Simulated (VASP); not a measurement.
Cr: single point with PBEsol

Crystal: Cr.

```
CELL_PARAMETERS angstrom
-1.40773 1.40773 1.40773
1.40773 -1.40773 1.40773
1.40773 1.40773 -1.40773
ATOMIC_POSITIONS crystal
Cr 0.00000 0.00000 0.00000
```

| Item | Value |
| --- | --- |
| Program | VASP 6.6.1 |
| Task | single point |
| Functional | PBEsol |
| Potentials or basis | VASP PAW PBE potentials, release 64 (Cr_pv) |
| Cutoff | 520 eV |
| k mesh | 10 × 10 × 10 |
| Occupations | gaussian, width 0.1 eV |
| Spin | no spin polarisation |

```json
{
  "Pressure": "-0.4 GPa",
  "Band gap on the k mesh": "zero (band 6 reaches 13.89 eV, above the bottom of band 7 at 10.35 eV)"
}
```

Levels at points of the mesh, in eV from the Fermi level:
| k point | band 3 | band 4 | band 5 | band 6 | band 7 | band 8 | band 9 | band 10 |
| --- | --- | --- | --- | --- | --- | --- | --- | --- |
| (0.00, 0.00, 0.00) | -42.59 | -8.05 | -1.01 | -1.01 | -1.01 | 1.11 | 1.11 | 7.04 |
| (0.50, 0.00, 0.00) | -42.60 | -4.68 | -2.64 | 1.13 | 1.16 | 1.47 | 2.95 | 7.04 |
| (0.50, 0.50, 0.50) | -43.30 | -4.61 | -4.61 | 2.53 | 2.53 | 2.53 | 7.04 | 10.84 |

Run time: 2.9 s on 1 thread of Intel(R) Xeon(R) 6975P-C (Granite Rapids), on a shared host, peak memory 0.12 GiB.

Caveat: the PAW data sets were made with another functional, which shifts forces and pressure a little; the run has no spin polarisation. Spin polarisation is off, so any magnetic state and its effect on volume and gap are missing.
